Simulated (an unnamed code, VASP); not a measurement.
Ni: VASP beside the unnamed code

File INCAR:

```
SYSTEM = Ni
ALGO = Normal
EDIFF = 1E-6
ENCUT = 520
GGA = PE
ISIF = 2
ISMEAR = -1
ISPIN = 2
LASPH = .True.
LCHARG = .False.
LMAXMIX = 4
LORBIT = 11
LREAL = .False.
LWAVE = .False.
MAGMOM = 1 -1
NBANDS = 21
NELM = 150
PREC = Accurate
SIGMA = 0.1
```

The input KPOINTS:

```
k-points
0
Gamma
  13 13 13
  0 0 0
```

Contents of POSCAR:

```
Ni
1.0
    3.5270600000      1.7635300000      1.7635300000
    1.7635300000      3.5270600000      1.7635300000
    1.7635300000      1.7635300000      3.5270600000
Ni
2
Direct
    0.0000000000      0.0000000000      0.0000000000
    0.5000000000      0.5000000000      0.5000000000
```

Input for the unnamed code:

```yaml
crystal:
  lattice:
    - [3.52706, 1.76353, 1.76353]
    - [1.76353, 3.52706, 1.76353]
    - [1.76353, 1.76353, 3.52706]
  atoms:
    - { symbol: Ni, position: [0.0, 0.0, 0.0], spin: 1.0 }
    - { symbol: Ni, position: [0.5, 0.5, 0.5], spin: -1.0 }
magnetization:
  spin_polarized: true
hamiltonian:
  xc: pbe
  pseudopotentials: { kind: paw }
basis:
  ecutwfc: 420
kpoints:
  mp_grid: { grid: [13, 13, 13] }
scf:
  occupations: { method: fermi_dirac, width: 0.1 }
  lower_state_search: "off"
output:
  forces: true
  stress: true
  write_density: true
  write_potential: true
  elf: true
  volumetric_format: npy
```

Change from the starting cell: moments +- scaled by 0.5, plain SCF.

Alike in both runs: task single point; functional PBE; k mesh 13 × 13 × 13; occupations fermi-dirac, width 0.1 eV; collinear spin.

|  | VASP | unnamed code |
| --- | --- | --- |
| version | VASP 6.6.1 | unnamed code |
| potentials or method | VASP PAW PBE potentials, release 64 (Ni) | PAW, plane waves, scalar-relativistic |
| plane-wave cutoff (eV) | 520 | 420 |
| valence electrons in the cell | 20 | 36 |

|  | VASP | unnamed code | unnamed code less VASP |
| --- | --- | --- | --- |
| pressure (GPa) | -2.0 | -2.0 | -0.02 |
| net moment per atom (μB) | 0.00 | 0.00 | 0.000 |

With one functional, cell and mesh, what is left measures potentials, basis and numerics. VASP's potentials hold 20 valence electrons a cell and the unnamed code's 36, so a difference there can come from the potentials and not from the codes. The unnamed code's warnings: seeded moment not kept.

Run times:

- unnamed code: 8.7 s of wall time on 2 threads of an Intel Xeon Platinum 8488C (Sapphire Rapids), started by `dft run input.yaml --threads 2 --pin off --max-ram 5120MiB --backend cpu --events-out ev --progress --plain --runs-dir out`.

Each time is that of a single run on a host shared with other jobs, which can slow it. A run may also have computed things that aren't shown. The unnamed code was a development build.
